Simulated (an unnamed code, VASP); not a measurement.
FeO2 in VASP and in the unnamed code

```
Fe O
1.0
     3.86699    0.00000    0.00000
    -1.93350    3.34891    0.00000
     0.00000    0.00000    2.45821
Fe O
1 2
Cartesian
  0.0000 0.0000 0.0000
  0.0000 2.2326 1.2291
  1.9335 1.1163 1.2291
```

Alike in both runs: task relaxation of cell and atoms; functional PBE; k mesh 6 × 6 × 8; occupations gaussian, width 0.1 eV; collinear spin.

```csv
,VASP,unnamed code
version,VASP 6.6.1,unnamed code
potentials or method,"VASP PAW PBE potentials, release 64 (Fe, O), cutoff 600 eV","scalar-relativistic, plane waves, PAW"
valence electrons in the cell,20,28
```

The unnamed code gave:

```
gap on the k mesh at the Fermi level, each at its own relaxed structure (eV) : none
net moment per atom (μB)                                                     : 1.36
size of the moment on the site where the two differ most (μB)                : 3.58
relaxed volume (Å³/atom)                                                     : 9.23
relaxed cell length with the largest relative difference (Å)                 : 3.500
```

Q: What did VASP give for the same quantities?

A: gap on the k mesh at the Fermi level, each at its own relaxed structure (eV): none; net moment per atom (μB): 1.36; size of the moment on the site where the two differ most (μB): 3.60; relaxed volume (Å³/atom): 9.21; relaxed cell length with the largest relative difference (Å): 3.498.

Site moments also hang on the region over which each program counts them. A gap of «none» marks a metal or a gap that the smearing closes. VASP's potentials hold 20 valence electrons a cell and the unnamed code's 28, so a difference there can come from the potentials and not from the codes.

Time and hardware:

|  | VASP | unnamed code |
| --- | --- | --- |
| wall time | not given | 28 s |
| run on | 1 core | 1 thread |
| processor | Intel Xeon Platinum 8375C (Ice Lake) | Intel Xeon 6975P-C (Granite Rapids) |
| launch command | `mpirun -np 1 vasp_std > vasp.out` | `dft run input.yaml --threads 1 --pin off --max-ram 2560MiB --backend cpu --events-out ev --progress --plain --runs-dir out` |

Each run was timed once on a shared host, so it is rough. The unnamed code's time covers its whole relaxation, of 8 steps. The unnamed code was a development build. These times show the scale of the cost.
